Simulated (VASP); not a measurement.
Crystal: MgGaC6N6.

```xyz
14
Lattice="0.0000 5.1350 5.1350 5.1350 0.0000 5.1350 5.1350 5.1350 0.0000" Properties=species:S:1:pos:R:3 pbc="T T T"
Mg    0.0000    0.0000    0.0000
Ga    5.1350    5.1350    5.1350
C     1.9800    5.1350    5.1350
C     5.1350    1.9800    5.1350
C     5.1350    5.1350    1.9800
C     8.2900    5.1350    5.1350
C     5.1350    8.2900    5.1350
C     5.1350    5.1350    8.2900
N     3.1500    5.1350    5.1350
N     5.1350    3.1500    5.1350
N     5.1350    5.1350    3.1500
N     7.1200    5.1350    5.1350
N     5.1350    7.1200    5.1350
N     5.1350    5.1350    7.1200
```

* Program: VASP 6.6.1
* Task: relaxation of cell and atoms
* Functional: PBE
* Potentials or basis: VASP PAW PBE potentials, release 64 (Mg, Ga_d, C, N)
* Cutoff: 600 eV
* k mesh: 4 × 4 × 4
* Occupations: gaussian, width 0.1 eV
* Spin: no spin polarisation

At the start: pressure 8.1 GPa; volume 19.34 Å³/atom.

**Question.** How do energy, volume and symmetry change on relaxing?

**Answer.** Over 35 steps the energy falls by 152.6 meV/atom and the volume is 23.52 Å³/atom (+21.6 %); space group Fm-3m (No. 225, to 0.1 Å) before and after.

Step by step:
```csv
step,energy change (eV),largest force (eV/Å),pressure (GPa),volume (Å³)
1,0.0000,2.8632,8.07,270.80
2,5.0822,22.2372,21.91,310.81
3,-0.5295,4.3146,10.72,280.72
4,-1.3353,3.2384,6.35,296.54
5,-1.9395,1.5984,0.77,324.89
6,-1.9646,1.2501,-0.25,331.57
7,-1.9652,1.1937,-0.41,332.66
8,-1.9985,0.7021,-1.04,329.61
9,-1.9986,0.7567,-1.07,329.44
10,-2.0263,0.6011,-0.63,326.77
11,-2.0600,0.4071,0.83,318.86
12,-2.0707,0.5307,0.48,318.61
13,-2.0712,0.6421,0.39,318.54
14,-2.0794,0.5396,0.49,318.58
15,-2.0970,0.2354,0.83,318.70
16,-2.1007,0.3798,1.51,318.96
17,-2.1043,0.1439,1.22,318.85
18,-2.1119,0.1293,0.88,320.04
19,-2.1146,0.3891,0.57,321.18
20,-2.1221,0.2471,0.58,322.59
21,-2.1282,0.1673,0.61,325.01
22,-2.1283,0.2265,0.62,325.51
23,-2.1312,0.1416,0.25,327.19
24,-2.1313,0.1895,0.16,327.60
25,-2.1327,0.0889,0.15,328.39
26,-2.1331,0.1654,0.13,329.34
27,-2.1336,0.0815,-0.13,330.35
28,-2.1336,0.0562,-0.07,330.13
29,-2.1340,0.0608,-0.07,330.08
30,-2.1349,0.0747,-0.05,329.91
31,-2.1359,0.1041,0.00,329.57
32,-2.1351,0.2274,0.08,328.90
33,-2.1361,0.1216,0.01,329.38
34,-2.1363,0.0862,-0.02,329.34
35,-2.1365,0.0064,-0.09,329.25
```

Final structure:
```
CELL_PARAMETERS angstrom
0.00000 5.48066 5.48066
5.48066 0.00000 5.48066
5.48066 5.48066 0.00000
ATOMIC_POSITIONS crystal
Mg 0.00000 0.00000 0.00000
Ga 0.50000 0.50000 0.50000
C 0.79219 0.20781 0.20781
C 0.20781 0.79219 0.20781
C 0.20781 0.20781 0.79219
C 0.20781 0.79219 0.79219
C 0.79219 0.20781 0.79219
C 0.79219 0.79219 0.20781
N 0.68555 0.31445 0.31445
N 0.31445 0.68555 0.31445
N 0.31445 0.31445 0.68555
N 0.31445 0.68555 0.68555
N 0.68555 0.31445 0.68555
N 0.68555 0.68555 0.31445
```

Caveat: the volume moved by over 15 % at a fixed basis, so the end points are rough; an odd number of electrons without spin polarisation forces a metal; a magnetic or distorted state may lie lower.

Time and hardware: the PBE cell relaxation behind this (14 atoms in its input) took 99 min of wall time on one MPI rank of Intel Xeon 8259CL. Launch command: `mpirun -np 1 vasp_std > vasp.out`. The host was shared with other jobs.
